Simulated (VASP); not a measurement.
Hf: electric field gradients with PBE

Hf:

```xyz
1
Lattice="0.0000 2.2236 2.2236 2.2236 0.0000 2.2236 2.2236 2.2236 0.0000" Properties=species:S:1:pos:R:3 pbc="T T T"
Hf    0.0000    0.0000    0.0000
```

This cell differs from its parent crystal: volume scaled by 0.975.

```yaml
Program: VASP 6.6.1
Task: electric field gradients
Functional: PBE
Potentials_or_basis: VASP PAW PBE potentials, release 64 (Hf_pv)
Cutoff: 520 eV
k_mesh: 13 × 13 × 13
Occupations: fermi-dirac, width 0.05 eV
Spin: no spin polarisation
Dipole_correction: no
Further_INCAR_settings: ALGO = Normal; EDIFF = 1e-08; NBANDS = 11
```

The pressure is 2.3 GPa and the band gap on the k mesh is zero (band 5 reaches 6.27 eV, above the bottom of band 6 at 4.30 eV).

Levels at points of the mesh, in eV from the Fermi level:
```tsv
k point	band 1	band 2	band 3	band 4	band 5	band 6	band 7	band 8	band 9	band 10
(0.00, 0.00, 0.00)	-29.94	-29.94	-29.94	-7.26	1.42	1.42	1.42	4.27	4.27	11.38
```

Run time: 12 s on 1 thread of Intel(R) Xeon(R) Platinum 8488C (Sapphire Rapids), on a shared host, peak memory 0.15 GiB.

Caveat: without QUAD_EFG the Cq values of the log hold for a quadrupole moment of 1 mb, not for the nuclei; spin-orbit coupling is left out, which moves the levels of the heavy elements.
